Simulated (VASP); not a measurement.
Wanted: the native input for a VASP 6.6.1 run.

```yaml
Task: single point
Functional: PBEsol
Potentials_or_basis: VASP PAW PBE potentials, release 64 (Mo_sv, S)
Cutoff: 520 eV
k_mesh: 12 × 12 × 2
Occupations: methfessel-paxton, width 0.171 eV
Spin: no spin polarisation
Dipole_correction: no
Further_INCAR_settings: ALGO = Normal; EDIFF = 1e-07; NBANDS = 35
```

The structure of MoS2 lies in POSCAR:

```
MoS2
1.0
    3.0788000000      0.0000000000      0.0000000000
   -1.5394000000      2.6663190132      0.0000000000
    0.0000000000      0.0000000000     13.1988000000
Mo S
2 4
Direct
    0.3333333333      0.6666666667      0.2500000000
    0.6666666667      0.3333333333      0.7500000000
    0.3333333333      0.6666666667      0.6259932117
    0.6666666667      0.3333333333      0.1259932117
    0.3333333333      0.6666666667      0.8740067883
    0.6666666667      0.3333333333      0.3740067883
```

These files were run (other wordings do the same):

INCAR

```
PREC     = Accurate       # precision mode
ENCUT    = 520            # plane-wave cutoff, eV
EDIFF    = 1E-7           # SCF threshold, eV
ISMEAR   = 1              # smearing method
SIGMA    = 0.171          # smearing width, eV
LREAL    = False          # projectors in reciprocal space
LASPH    = True           # aspherical terms in the spheres
NELM     = 100            # most SCF steps
ALGO     = Normal         # electronic algorithm
ISIF     = 2              # what is computed and relaxed
LWAVE    = False          # write WAVECAR
LCHARG   = True           # write CHGCAR
GGA      = PS             # functional
LELF     = True           # ELF
LVHAR    = True         
NBANDS   = 35             # bands
```

KPOINTS

```
regular mesh
0
Gamma
  12 12 2
```

Potentials or basis: VASP PAW PBE potentials, release 64 (Mo_sv, S).

Launch:

```sh
$ cat potpaw_PBE.64/Mo_sv/POTCAR potpaw_PBE.64/S/POTCAR > POTCAR
$ mpirun -np 1 vasp_std > vasp.out
```

It gave:

```json
{"Pressure": "-1.8 GPa", "Largest force": "0.993 eV/Å", "Band gap on the k mesh": "1.20 eV (least direct gap 2.04 eV)"}
```

Caveat: the stress differs along the axes, from -10 to 2 GPa; the PAW data sets were made with another functional, which shifts forces and pressure a little; this functional lacks dispersion, which binds layers or chains, so the pressure and a relaxed spacing across them are unreliable.

Wall time 110 s on 1 thread of Intel(R) Xeon(R) Platinum 8488C (Sapphire Rapids), on a shared host, peak memory 0.29 GiB.
